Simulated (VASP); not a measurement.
# KBr (P6_3/mmc) in VASP: further runs

The runs below take KBr through single point, relaxation of cell and atoms, with PBEsol.

Program: VASP 6.6.1. These are calculated values, not measurements. Logs are shortened: lines on timing, memory, paths and dates and some standing lists are left out, and cuts for length are marked.

## (1) The cell of the first run

It takes space group P6_3/mmc (No. 194, hexagonal). The conventional cell has a = 4.517 Å, b = 4.517 Å, c = 7.953 Å, α = 90.00°, β = 90.00°, γ = 120.00°. K (site symmetry -3m) has 6 Br at 3.28 Å and 2 K at 3.98 Å within 4.3 Å. Br (site symmetry -6m2) has 6 K at 3.28 Å within 4.3 Å.

## (2) Single point, PBEsol

The input, INCAR:

```
  PREC = Accurate
  ENCUT = 520
  EDIFF = 1E-6
  ISMEAR = 0
  SIGMA = 0.02
  LREAL = False
  LASPH = True
  NELM = 100
  ALGO = Normal
  ISIF = 2
  LWAVE = False
  LCHARG = False
  GGA = PS
  NBANDS = 24
```

The input, KPOINTS:

```
Automatic mesh
0
Gamma
  6 6 3
```

The input, POSCAR:

```
KBr
1.0
    4.5171767255      0.0000000000      0.0000000000
   -2.2585883627      3.9119897977      0.0000000000
    0.0000000000      0.0000000000      7.9532846675
K Br
2 2
Direct
    0.0000000000      0.0000000000      0.0000000000
    0.0000000000      0.0000000000      0.5000000000
    0.3333333333      0.6666666667      0.2500000000
    0.6666666667      0.3333333333      0.7500000000
```

Potentials or basis: VASP PAW PBE potentials, release 64 (K_sv, Br).

On the command line:

```sh
$ cat potpaw_PBE.64/K_sv/POTCAR potpaw_PBE.64/Br/POTCAR > POTCAR
$ mpirun -np 1 vasp_std > vasp.out
```

OUTCAR:

```text
PREC = Accurate
   ENCUT = 520
   EDIFF = 1E-6
   ISMEAR = 0
   LREAL = False
   LASPH = True
   NELM = 100
   ISIF = 2
   GGA = PS

 ion  position               nearest neighbor table
   1  0.000  0.000  0.000-   3 3.28   4 3.28   4 3.28   3 3.28   4 3.28   3 3.28
   2  0.000  0.000  0.500-   3 3.28   4 3.28   4 3.28   3 3.28   4 3.28   3 3.28
   3  0.333  0.667  0.250-   1 3.28   2 3.28   1 3.28   2 3.28   1 3.28   2 3.28
   4  0.667  0.333  0.750-   1 3.28   2 3.28   1 3.28   2 3.28   1 3.28   2 3.28

  LATTYP: Found a hexagonal cell.
 ALAT       =     4.5171767255
 C/A-ratio  =     1.7606760042

  Lattice vectors:

 A1 = (   4.5171767255,   0.0000000000,   0.0000000000)
 A2 = (  -2.2585883627,   3.9119897977,   0.0000000000)
 A3 = (   0.0000000000,   0.0000000000,   7.9532846675)

Analysis of symmetry for initial positions (statically):
=====================================================================
 Subroutine PRICEL returns:
 Original cell was already a primitive cell.

 Routine SETGRP: Setting up the symmetry group for a
 hexagonal supercell.

 Subroutine GETGRP returns: Found 24 space group operations
 (whereof 12 operations were pure point group operations)
 out of a pool of 24 trial point group operations.

The static configuration has the point symmetry D_3d.
 The point group associated with its full space group is D_6h.

Analysis of symmetry for dynamics (positions and initial velocities):
=====================================================================
 Subroutine PRICEL returns:
 Original cell was already a primitive cell.

 Routine SETGRP: Setting up the symmetry group for a
 hexagonal supercell.

 Subroutine GETGRP returns: Found 24 space group operations
 (whereof 12 operations were pure point group operations)
 out of a pool of 24 trial point group operations.

The dynamic configuration has the point symmetry D_3d.
 The point group associated with its full space group is D_6h.

 Subroutine INISYM returns: Found 24 space group operations
 (whereof 12 operations are pure point group operations),
 and found     1 'primitive' translations

----------------------------------------------------------------------------------------

                                     Primitive cell

  volume of cell :     140.5437

  direct lattice vectors                    reciprocal lattice vectors
     4.517176725  0.000000000  0.000000000     0.221377214  0.127812194  0.000000000
    -2.258588363  3.911989798  0.000000000     0.000000000  0.255624389  0.000000000
     0.000000000  0.000000000  7.953284668     0.000000000  0.000000000  0.125734214

  length of vectors
     4.517176725  4.517176726  7.953284668     0.255624389  0.255624389  0.125734214

  position of ions in fractional coordinates (direct lattice)
     0.000000000  0.000000000  0.000000000
     0.000000000  0.000000000  0.500000000
     0.333333333  0.666666667  0.250000000
     0.666666667  0.333333333  0.750000000

  ion indices of the primitive-cell ions
   primitive index   ion index
                 1           1
                 2           2
                 3           3
                 4           4

----------------------------------------------------------------------------------------

 KPOINTS: Automatic mesh

Automatic generation of k-mesh.
 Grid dimensions read from file:
 generate k-points for:    6    6    3

 Generating k-lattice:

  Cartesian coordinates                     Fractional coordinates (reciprocal lattice)
     0.036896202  0.021302032  0.000000000     0.166666667  0.000000000  0.000000000
     0.000000000  0.042604065  0.000000000     0.000000000  0.166666667  0.000000000
     0.000000000  0.000000000  0.041911405     0.000000000  0.000000000  0.333333333

  Length of vectors
     0.042604065  0.042604065  0.041911405

  Shift w.r.t. Gamma in fractional coordinates (k-lattice)
     0.000000000  0.000000000  0.000000000

 Subroutine IBZKPT returns following result:
 ===========================================

 Found     14 irreducible k-points:

 Following reciprocal coordinates:
            Coordinates               Weight
  0.000000  0.000000  0.000000      1.000000
  0.166667 -0.000000  0.000000      6.000000
  0.333333 -0.000000  0.000000      6.000000
  0.500000 -0.000000  0.000000      3.000000
  0.166667  0.166667  0.000000      6.000000
  0.333333  0.166667  0.000000     12.000000
  0.333333  0.333333  0.000000      2.000000
  0.000000  0.000000  0.333333      2.000000
  0.166667 -0.000000  0.333333     12.000000
  0.333333 -0.000000  0.333333     12.000000
  0.500000 -0.000000  0.333333      6.000000
  0.166667  0.166667  0.333333     12.000000
  0.333333  0.166667  0.333333     24.000000
  0.333333  0.333333  0.333333      4.000000
   k-points           NKPTS =     14   k-points in BZ     NKDIM =     14   number of bands    NBANDS=     24
   number of dos      NEDOS =    301   number of ions     NIONS =      4
   total plane-waves  NPLWV =  77760
   dimension x,y,z NGX =    36 NGY =   36 NGZ =   60
   dimension x,y,z NGXF=    72 NGYF=   72 NGZF=  120
   ions per type =               2   2
   NGX,Y,Z   is equivalent  to a cutoff of  13.25, 13.25, 12.54 a.u.
   NGXF,Y,Z  is equivalent  to a cutoff of  26.50, 26.50, 25.08 a.u.
 SYSTEM =  unknown system
   PREC   = accura    normal or accurate (medium, high low for compatibility)
   ISTART =      0    job   : 0-new  1-cont  2-samecut
   ICHARG =      2    charge: 1-file 2-atom 10-const
   ISPIN  =      1    spin polarized calculation?
   LNONCOLLINEAR =      F non collinear calculations
   LSORBIT =      F    spin-orbit coupling
   LASPH  =      T    aspherical Exc in radial PAW
   ENCUT  =  520.0 eV  38.22 Ry    6.18 a.u.   8.40  8.40 14.79*2*pi/ulx,y,z
   NELM   =    100;   NELMIN=  2; NELMDL= -5     # of ELM steps
   EDIFF  = 0.1E-05   stopping-criterion for ELM
   LREAL  =      F    real-space projection
   EDIFFG = 0.1E-04   stopping-criterion for IOM
   NSW    =      0    number of steps for IOM
   IBRION =     -1    ionic relax: 0-MD 1-quasi-New 2-CG
   NFREE  =      0    steps in history (QN), initial steepest desc. (CG)
   ISIF   =      2    stress and relaxation
   ISYM   =      2    0-nonsym 1-usesym 2-fastsym
   POTIM  = 0.5000    time-step for ionic-motion
   TEBEG  =    0.0;   TEEND  =   0.0 temperature during run
   PSTRESS=    0.0 pullay stress
   NELECT =      32.0000    total number of electrons
   NUPDOWN=      -1.0000    fix difference up-down
   EMIN   =  10.00;   EMAX   =-10.00  energy-range for DOS
   EFERMI =   0.00;   METHOD = LEGACY
   ISMEAR =     0;   SIGMA  =   0.02  broadening in eV -4-tet -1-fermi 0-gaus
   EFERMI_NEDOS =   21; number of points for ismear=-14 and -15
   IALGO  =     38    algorithm
   IMIX   =      4    mixing-type and parameters
     AMIX     =   0.40;   BMIX     =  1.00
     AMIX_MAG =   1.60;   BMIX_MAG =  1.00
  volume/ion in A,a.u.               =      35.14       237.11
  Fermi-wavevector in a.u.,A,eV,Ry     =   0.999665  1.889092 13.596705  0.999330
  Thomas-Fermi vector in A             =   2.131970
   LORBIT       =      0    0 simple, 1 ext, 2 COOP (PROOUT), +10 PAW based schemes
   GGA     = PS    functional components
   LHFCALC =     F    Hartree Fock is set to
   AEXX    =    0.0000 exact exchange contribution
   IVDW    =     0    specifies the selected vdW correction
   LEPSILON=     F    determine dielectric tensor
   LRPA    =     F    only Hartree local field effects (RPA)
 non-spin polarized calculation
 Gauss-broadening in eV      SIGMA  =   0.02
  energy-cutoff  :      520.00
  volume of cell :      140.54
 maximum number of plane-waves:      3828
 NGX is ok and might be reduce to    36

 number of electron      32.0000001 magnetization

 Free energy of the ion-electron system (eV)
  ---------------------------------------------------
  ext. energy  EPLUGINS =         0.00000000
  ---------------------------------------------------
  free energy    TOTEN  =       -12.82167228 eV

  energy without entropy =      -12.82167228  energy(sigma->0) =      -12.82167228

 E-fermi :  -1.4615     XC(G=0):  -7.6345

 val. band max:       -1.6563138441   @ k =   0.0000   0.0000   0.0000
 cond. band min:       2.6090683539   @ k =   0.0000   0.0000   0.0000
 fundamental gap:      4.2653821980
 Fermi energy:        -1.4614900406

 k-point     1 :       0.0000    0.0000    0.0000
  band No.  band energies     occupation
      1     -29.3828      2.00000
      2     -29.3690      2.00000
      3     -14.2899      2.00000
      4     -14.0578      2.00000
      5     -12.9283      2.00000
      6     -12.9283      2.00000
[... 16 lines left out ...]
     23       6.3178      0.00000
     24       6.5539      0.00000

 k-point     2 :       0.1667   -0.0000    0.0000
  band No.  band energies     occupation
      1     -29.3813      2.00000
      2     -29.3678      2.00000
      3     -14.2290      2.00000
      4     -14.0955      2.00000
      5     -12.9351      2.00000
      6     -12.9267      2.00000
[... 16 lines left out ...]
     23       6.5295      0.00000
     24       6.5868      0.00000

 k-point     3 :       0.3333   -0.0000    0.0000
  band No.  band energies     occupation
      1     -29.3782      2.00000
      2     -29.3652      2.00000
      3     -14.1950      2.00000
      4     -14.0462      2.00000
      5     -12.9775      2.00000
      6     -12.9623      2.00000
[... 16 lines left out ...]
     23       7.3162      0.00000
     24       7.5363      0.00000
[... 244 lines left out ...]
 k-point    13 :       0.3333    0.1667    0.3333
  band No.  band energies     occupation
      1     -29.3735      2.00000
      2     -29.3671      2.00000
      3     -14.1391      2.00000
      4     -14.0601      2.00000
      5     -13.0169      2.00000
      6     -12.9780      2.00000
[... 16 lines left out ...]
     23       7.5746      0.00000
     24       7.7425      0.00000

 k-point    14 :       0.3333    0.3333    0.3333
  band No.  band energies     occupation
      1     -29.3727      2.00000
      2     -29.3664      2.00000
      3     -14.0890      2.00000
      4     -14.0890      2.00000
      5     -13.0198      2.00000
      6     -12.9858      2.00000
[... 16 lines left out ...]
     23       7.4530      0.00000
     24       7.4608      0.00000

------------------------ aborting loop because EDIFF is reached ----------------------------------------

  FORCE on cell =-STRESS in cart. coord.  units (eV):
  Direction    XX          YY          ZZ          XY          YZ          ZX
  --------------------------------------------------------------------------------------
  -------------------------------------------------------------------------------------
  Total        0.0735235      0.0735235      0.0858106      0.0000000      0.0000000     -0.0000000
  in kB        0.8381566      0.8381566      0.9782285      0.0000000      0.0000000     -0.0000000
  external PRESSURE =       0.8848472 kB  Pullay stress =       0.0000000 kB

 VOLUME and BASIS-vectors are now :
 -----------------------------------------------------------------------------
  energy-cutoff  :      520.00
  volume of cell :      140.54
      direct lattice vectors                 reciprocal lattice vectors
     4.517176725  0.000000000  0.000000000     0.221377214  0.127812194  0.000000000
    -2.258588363  3.911989798  0.000000000     0.000000000  0.255624389  0.000000000
     0.000000000  0.000000000  7.953284668     0.000000000  0.000000000  0.125734214

 POSITION                                       TOTAL-FORCE (eV/Angst)
 -----------------------------------------------------------------------------------
      0.00000      0.00000      0.00000        -0.000000      0.000000     -0.000000
      0.00000      0.00000      3.97664        -0.000000      0.000000     -0.000000
     -0.00000      2.60799      1.98832         0.000000      0.000000     -0.000000
      2.25859      1.30400      5.96496         0.000000      0.000000      0.000000
 -----------------------------------------------------------------------------------
    total drift:                               -0.000000      0.000000     -0.000000

  FREE ENERGIE OF THE ION-ELECTRON SYSTEM (eV)
  ---------------------------------------------------
  free  energy   TOTEN  =       -12.8216722827 eV

  energy  without entropy=      -12.8216722827  energy(sigma->0) =      -12.82167228
```

Run time: 36 s. Hardware: 1 thread of AMD EPYC 9R45 (Zen 5), shared host; peak memory 0.23 GiB.

What came out:

```
Free energy            : -12.8217 eV
Pressure               : 0.1 GPa
Band gap on the k mesh : 4.27 eV
```

Caveat: the PAW data sets were made with another functional, which shifts forces and pressure a little.

[end of part 1 of 2]
